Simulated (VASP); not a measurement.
# AgRu2Au2 in VASP: single point with PBE

Aim: the single point of AgRu2Au2 with PBE.

Program: VASP 6.6.1. These are calculated values, not measurements. Logs are shortened: lines on timing, memory, paths and dates and some standing lists are left out, and cuts for length are marked.

**1. The cell of the first run**

The cell holds a sheet with vacuum, 5 atoms: a = 4.429 Å, b = 4.429 Å, c = 33.804 Å, α = 90.00°, β = 90.00°, γ = 120.00°.

**2. Single point, PBE**

INCAR reads:

```
SYSTEM = AgRu2Au2
PREC = Accurate
ENCUT = 400
EDIFF = 1E-6
ISMEAR = 0
SIGMA = 0.1
LREAL = .FALSE.
LASPH = .TRUE.
NELM = 120
ALGO = Normal
ISIF = 2
LWAVE = .FALSE.
LCHARG = .TRUE.
LDIPOL = .TRUE.
IDIPOL = 3
DIPOL = 0.5 0.5 0.295
GGA = PE
LELF = .TRUE.
LVHAR = .TRUE.
LVACPOTAV = .TRUE.
NBANDS = 38
GGA_COMPAT = .FALSE.
NELMDL = -8
```

KPOINTS reads:

```
Automatic mesh
0
G
  6 6 1
  0 0 0
```

POSCAR reads:

```
AgRu2Au2
1.0
    4.4293152139     -0.0000000027      0.0000000000
   -2.2146576046      3.8358994979      0.0000000000
    0.0000000000      0.0000000000     33.8036224000
Ag Ru Au
1 2 2
Direct
    0.0000000000      0.0000000000      0.2962753936
    0.3333333333      0.6666666667      0.3360896688
    0.6666666667      0.3333333333      0.3360896688
    0.3333333333      0.6666666667      0.2544508655
    0.6666666667      0.3333333333      0.2544508655
```

Potentials or basis: VASP PAW PBE potentials, release 64 (Ag, Ru_pv, Au).

Run with:

```bash
> cat potpaw_PBE.64/Ag/POTCAR potpaw_PBE.64/Ru_pv/POTCAR potpaw_PBE.64/Au/POTCAR > POTCAR
> mpirun -np 1 vasp_std > vasp.out
```

OUTCAR:

```text
SYSTEM = AgRu2Au2
   PREC = Accurate
   ENCUT = 400
   EDIFF = 1E-6
   ISMEAR = 0
   LREAL = .FALSE.
   LASPH = .TRUE.
   NELM = 120
   ISIF = 2
   GGA = PE
   NELMDL = -8

 ion  position               nearest neighbor table
   1  0.000  0.000  0.296-   2 2.89   3 2.89   2 2.89   3 2.89   3 2.89   2 2.89   4 2.92   5 2.92
                             5 2.92   4 2.92   5 2.92   4 2.92
   2  0.333  0.667  0.336-   3 2.56   3 2.56   3 2.56   4 2.76   1 2.89   1 2.89   1 2.89
   3  0.667  0.333  0.336-   2 2.56   2 2.56   2 2.56   5 2.76   1 2.89   1 2.89   1 2.89
   4  0.333  0.667  0.254-   5 2.56   5 2.56   5 2.56   2 2.76   1 2.92   1 2.92   1 2.92
   5  0.667  0.333  0.254-   4 2.56   4 2.56   4 2.56   3 2.76   1 2.92   1 2.92   1 2.92

  LATTYP: Found a hexagonal cell.
 ALAT       =     4.4293152139
 C/A-ratio  =     7.6317942543

  Lattice vectors:

 A1 = (   4.4293152139,  -0.0000000027,   0.0000000000)
 A2 = (  -2.2146576046,   3.8358994979,   0.0000000000)
 A3 = (   0.0000000000,   0.0000000000,  33.8036224000)

Analysis of symmetry for initial positions (statically):
=====================================================================
 Subroutine PRICEL returns:
 Original cell was already a primitive cell.

 Routine SETGRP: Setting up the symmetry group for a
 hexagonal supercell.

 Subroutine GETGRP returns: Found 12 space group operations
 (whereof 12 operations were pure point group operations)
 out of a pool of 24 trial point group operations.

The static configuration has the point symmetry C_6v.

Analysis of symmetry for dynamics (positions and initial velocities):
=====================================================================
 Subroutine PRICEL returns:
 Original cell was already a primitive cell.

 Routine SETGRP: Setting up the symmetry group for a
 hexagonal supercell.

 Subroutine GETGRP returns: Found 12 space group operations
 (whereof 12 operations were pure point group operations)
 out of a pool of 24 trial point group operations.

The dynamic configuration has the point symmetry C_6v.

 Subroutine INISYM returns: Found 12 space group operations
 (whereof 12 operations are pure point group operations),
 and found     1 'primitive' translations

----------------------------------------------------------------------------------------

                                     Primitive cell

  volume of cell :     574.3373
[... 84 lines left out ...]
   ISYM   =      2    0-nonsym 1-usesym 2-fastsym
   POTIM  = 0.5000    time-step for ionic-motion
   TEBEG  =    0.0;   TEEND  =   0.0 temperature during run
   PSTRESS=    0.0 pullay stress
   NELECT =      61.0000    total number of electrons
   NUPDOWN=      -1.0000    fix difference up-down
   EMIN   =  10.00;   EMAX   =-10.00  energy-range for DOS
   EFERMI =   0.00;   METHOD = LEGACY
   ISMEAR =     0;   SIGMA  =   0.10  broadening in eV -4-tet -1-fermi 0-gaus
   EFERMI_NEDOS =   21; number of points for ismear=-14 and -15
   IALGO  =     38    algorithm
   IMIX   =      4    mixing-type and parameters
     AMIX     =   0.40;   BMIX     =  1.00
     AMIX_MAG =   1.60;   BMIX_MAG =  1.00
  volume/ion in A,a.u.               =     114.87       775.16
  Fermi-wavevector in a.u.,A,eV,Ry     =   0.775287  1.465080  8.178050  0.601070
  Thomas-Fermi vector in A             =   1.877522
   LORBIT       =      0    0 simple, 1 ext, 2 COOP (PROOUT), +10 PAW based schemes
   GGA     = PE    functional components
   LHFCALC =     F    Hartree Fock is set to
   AEXX    =    0.0000 exact exchange contribution
   IVDW    =     0    specifies the selected vdW correction
   LEPSILON=     F    determine dielectric tensor
   LRPA    =     F    only Hartree local field effects (RPA)
 non-spin polarized calculation
 Gauss-broadening in eV      SIGMA  =   0.10
  energy-cutoff  :      400.00
  volume of cell :      574.34
 maximum number of plane-waves:     10479
 NGX is ok and might be reduce to    30

 dipolmoment           0.000000      0.000000     -0.000007 electrons x Angstroem

 number of electron      61.0000015 magnetization

 dipolmoment           0.000000      0.000000      0.013628 electrons x Angstroem

 Free energy of the ion-electron system (eV)
  ---------------------------------------------------
  ext. energy  EPLUGINS =         0.00000000
  ---------------------------------------------------
  free energy    TOTEN  =       -21.98187133 eV

  energy without entropy =      -21.94626970  energy(sigma->0) =      -21.96407051

 E-fermi :  -2.9128     XC(G=0):  -2.3798

 val. band max:       -2.9304240062   @ k =   0.0000   0.0000   0.0000
 cond. band min:      -2.8968257438   @ k =   0.3333  -0.0000   0.0000
 fundamental gap:      0.0335982624
 Fermi energy:        -2.9127611793

 k-point     1 :       0.0000    0.0000    0.0000
  band No.  band energies     occupation
      1     -45.7170      2.00000
      2     -45.7170      2.00000
      3     -45.4424      2.00000
      4     -45.3030      2.00000
      5     -45.1500      2.00000
      6     -45.1500      2.00000
[... 276 lines left out ...]
     37      -0.8955      0.00000
     38       2.0712      0.00000

------------------------ aborting loop because EDIFF is reached ----------------------------------------

 vacuum level on the upper side and lower side of the slab       (xc-potential included)        -0.071        -0.169

  FORCE on cell =-STRESS in cart. coord.  units (eV):
  Direction    XX          YY          ZZ          XY          YZ          ZX
  --------------------------------------------------------------------------------------
  -------------------------------------------------------------------------------------
  Total       -0.2342052     -0.2342052     -0.3040506     -0.0000000      0.0000000      0.0000000
  in kB       -0.6533413     -0.6533413     -0.8481826     -0.0000000      0.0000000      0.0000000
  external PRESSURE =      -0.7182884 kB  Pullay stress =       0.0000000 kB

 VOLUME and BASIS-vectors are now :
 -----------------------------------------------------------------------------
  energy-cutoff  :      400.00
  volume of cell :      574.34
      direct lattice vectors                 reciprocal lattice vectors
     4.429315214 -0.000000003  0.000000000     0.225768534  0.130347523  0.000000000
    -2.214657605  3.835899498  0.000000000     0.000000000  0.260695047  0.000000000
     0.000000000  0.000000000 33.803622400     0.000000000  0.000000000  0.029582628

 POSITION                                       TOTAL-FORCE (eV/Angst)
 -----------------------------------------------------------------------------------
      0.00000      0.00000     10.01518        -0.000000      0.000000     -0.012451
      0.00000      2.55727     11.36105         0.000000     -0.000000     -0.005627
      2.21466      1.27863     11.36105        -0.000000      0.000000     -0.005627
      0.00000      2.55727      8.60136        -0.000000      0.000000      0.011852
      2.21466      1.27863      8.60136        -0.000000      0.000000      0.011852
 -----------------------------------------------------------------------------------
    total drift:                                0.000000      0.000000     -0.000954

  FREE ENERGIE OF THE ION-ELECTRON SYSTEM (eV)
  ---------------------------------------------------
  free  energy   TOTEN  =       -21.9818713269 eV

  energy  without entropy=      -21.9462696960  energy(sigma->0) =      -21.96407051

 vacuum level on the upper side and lower side of the slab         2.190         2.044
```

OSZICAR:

```text
N       E                     dE             d eps       ncg     rms          rms(c)
DAV:   1     0.383412629558E+03    0.38341E+03   -0.24237E+04   644   0.988E+02
DAV:   2     0.277135360440E+01   -0.38064E+03   -0.36775E+03   732   0.241E+02
DAV:   3    -0.234357139113E+02   -0.26207E+02   -0.24473E+02   614   0.596E+01
[... 20 lines left out ...]
DAV:  24    -0.219818580579E+02   -0.18010E-04   -0.68526E-07   374   0.156E-03    0.433E-04
DAV:  25    -0.219818657587E+02   -0.77008E-05   -0.18752E-07   370   0.879E-04    0.239E-04
DAV:  26    -0.219818690622E+02   -0.33036E-05   -0.70747E-08   326   0.601E-04    0.190E-04
DAV:  27    -0.219818705956E+02   -0.15333E-05   -0.54640E-08   338   0.405E-04    0.825E-05
DAV:  28    -0.219818713269E+02   -0.73134E-06   -0.30307E-08   332   0.337E-04
   1 F= -.21981871E+02 E0= -.21964071E+02  d E =-.356016E-01
```

stdout:

```text
POSCAR found type information on POSCAR AgRuAu
 POSCAR found :  3 types and       5 ions
 scaLAPACK will be used
 LDA part: xc-table for (Slater+PW92), standard interpolation
 POSCAR, INCAR and KPOINTS ok, starting setup
 FFT: planning ... GRIDC
 FFT: planning ... GRID_SOFT
 FFT: planning ... GRID
 WAVECAR not read
 entering main loop
```

Run time: 4.4 min. Hardware: 1 thread of Intel Xeon (Emerald Rapids), shared host; peak memory 0.53 GiB.

Results:

```yaml
Free_energy: -21.9819 eV
Largest_force: 0.012 eV/Å
Band_gap_on_the_k_mesh: zero (an odd number of electrons rules out a gap without spin polarisation)
Work_function_of_the_upper_face: 5.10 eV
Work_function_of_the_lower_face: 4.96 eV
```

Forces in eV/Å, atoms in the order of the input:
```
Ag   0.000  0.000 -0.012
Ru   0.000  0.000 -0.006
Ru   0.000  0.000 -0.006
Au   0.000  0.000  0.012
Au   0.000  0.000  0.012
```

Levels at points of the mesh, in eV from the Fermi level:
| k point | band 27 | band 28 | band 29 | band 30 | band 31 | band 32 | band 33 | band 34 |
| --- | --- | --- | --- | --- | --- | --- | --- | --- |
| (0.00, 0.00, 0.00) | -1.62 | -1.08 | -1.02 | -1.02 | -0.02 | -0.02 | 0.21 | 0.84 |
| (0.50, 0.00, 0.00) | -1.47 | -1.14 | -0.90 | -0.71 | 0.43 | 0.43 | 0.81 | 0.82 |

Caveat: spin-orbit coupling is left out, which moves the levels of the heavy elements.

The gap in the log of VASP goes by the Fermi energy; the results here count the filled bands.